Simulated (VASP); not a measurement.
Crystal: Pt.

```
CELL_PARAMETERS angstrom
0.00000 1.96090 1.96090
1.96090 0.00000 1.96090
1.96090 1.96090 0.00000
ATOMIC_POSITIONS crystal
Pt 0.00000 0.00000 0.00000
```

```yaml
Program: VASP 6.6.1
Task: relaxation of cell and atoms
Functional: r2SCAN
Potentials_or_basis: VASP PAW PBE potentials, release 64 (Pt)
Cutoff: 600 eV
k_mesh: 10 × 10 × 10
Occupations: fermi-dirac, width 0.05 eV
Spin: no spin polarisation
```

At the start: pressure 5.0 GPa; volume 15.08 Å³/atom.

Q: Where does the relaxation end?

A: Over 3 steps the energy falls by 4.0 meV/atom and the volume is 15.35 Å³/atom (+1.8 %); space group Fm-3m (No. 225, to 0.1 Å) before and after.

Step by step:
```tsv
step	energy change (eV)	largest force (eV/Å)	pressure (GPa)	volume (Å³)
1	0.0000	0.0000	4.97	15.08
2	0.0263	0.0000	-11.70	16.12
3	-0.0040	0.0000	-0.07	15.35
```

Final structure:
```cif
data_structure
_symmetry_space_group_name_H-M 'P 1'
_symmetry_Int_Tables_number 1
_cell_length_a 2.7894
_cell_length_b 2.7894
_cell_length_c 2.7894
_cell_angle_alpha 60.000
_cell_angle_beta 60.000
_cell_angle_gamma 60.000
_cell_volume 15.35
loop_
_atom_site_label
_atom_site_type_symbol
_atom_site_fract_x
_atom_site_fract_y
_atom_site_fract_z
_atom_site_occupancy
Pt1 Pt 0.00000 0.00000 0.00000 1
```

Caveat: the PAW data sets were made with another functional, which shifts forces and pressure a little.

Run time: the r2SCAN cell relaxation behind this took 31 s (wall time) on one MPI rank of Intel Xeon 6975P-C (Granite Rapids). The command was `mpirun -np 1 vasp_std > vasp.out`. The host was shared, so the time is rough.
